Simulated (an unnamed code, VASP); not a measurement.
Two plane-wave programs on MgO

The input POSCAR:

```
MgO
1.0
   -0.0525541854      2.1021674167      2.1021674167
    2.1021674167     -0.0525541854      2.1021674167
    2.0496132312      2.0496132312      0.0000000000
Mg O
1 1
Direct
    0.0000000000      0.0000000000      0.0000000000
    0.5000000000      0.5000000000      0.5000000000
```

File INCAR.step1:

```
PREC     = Accurate       # precision mode
ENCUT    = 920            # plane-wave cutoff, eV
ISMEAR   = 0              # smearing method
SIGMA    = 0.01           # smearing width, eV
LREAL    = False          # projectors in reciprocal space
LASPH    = True           # aspherical terms in the spheres
NELM     = 120            # most SCF steps
NBANDS   = 15             # bands
GGA      = PE             # functional
ALGO     = Normal         # electronic algorithm
EDIFF    = 1E-5           # SCF threshold, eV
LWAVE    = True           # write WAVECAR
LCHARG   = False          # write CHGCAR
GGA_COMPAT= False
```

The input INCAR.step2:

```
PREC     = Accurate       # precision mode
ENCUT    = 920            # plane-wave cutoff, eV
EDIFF    = 1E-6           # SCF threshold, eV
ISMEAR   = 0              # smearing method
SIGMA    = 0.01           # smearing width, eV
LREAL    = False          # projectors in reciprocal space
LASPH    = True           # aspherical terms in the spheres
NELM     = 120            # most SCF steps
ALGO     = Normal         # electronic algorithm
ISIF     = 2              # what is computed and relaxed
LWAVE    = False          # write WAVECAR
LCHARG   = False          # write CHGCAR
METAGGA  = R2SCAN         # meta-GGA
LMIXTAU  = True         
NBANDS   = 15             # bands
ISTART   = 1            
GGA_COMPAT= False
```

KPOINTS

```
regular mesh
0
Gamma
  10 10 10
```

Input for the unnamed code:

```yaml
crystal:
  lattice:
    - [-0.0525541854, 2.1021674167, 2.1021674167]
    - [2.1021674167, -0.0525541854, 2.1021674167]
    - [2.0496132312, 2.0496132312, 0.0]
  atoms:
    - { symbol: Mg, position: [0.0, 0.0, 0.0] }
    - { symbol: O, position: [0.5, 0.5, 0.5] }
kpoints:
  mp_grid: { grid: [10, 10, 10] }
  band_path:
    path:
      - [0.0, 0.0, 0.0]
      - [0.5, 0.0, 0.5]
      - [0.625, 0.25, 0.625]
      - [0.375, 0.375, 0.75]
      - [0.5, 0.5, 0.5]
      - [0.5, 0.25, 0.75]
    npoints: 1
hamiltonian:
  xc: r2scan
scf:
  occupations: { method: fixed }
  n_extra_bands: 4
output:
  forces: true
  stress: true
  eigenvalues: true
```

Change from the starting cell: shear_xy strain -5.0%.

Alike in both runs: task single point; functional r2SCAN; k mesh 10 × 10 × 10; no spin polarisation.

|  | VASP | unnamed code |
| --- | --- | --- |
| version | VASP 6.6.1 | unnamed code |
| potentials or method | VASP PAW PBE potentials, release 64 (Mg_sv, O) | plane waves, PAW |
| plane-wave cutoff (eV) | 920 | 500 |
| occupations | gaussian, width 0.01 eV | fixed |
| valence electrons in the cell | 16 | 16 |

```csv
,VASP,unnamed code,unnamed code less VASP
gap on the k mesh at the Fermi level (eV),5.47,5.46,-0.016
pressure (GPa),0.7,0.1,-0.53
"traceless stress, the component that is largest in VASP (GPa)",7.71,7.86,+0.150
```

VASP's potentials were made for PBE, not for r2SCAN.

Cost of the runs:

- unnamed code: 5.9 s of wall time on 2 threads of an Arm Neoverse N1, started by `dft run input.yaml --threads 2 --pin off --max-ram 2211MiB --backend cpu --events-out ev --progress --plain --runs-dir out`.

Each time is that of a single run on a shared host, so it is rough. A time includes anything else that the run computed. The unnamed code was a development build. These times show the scale of the cost.
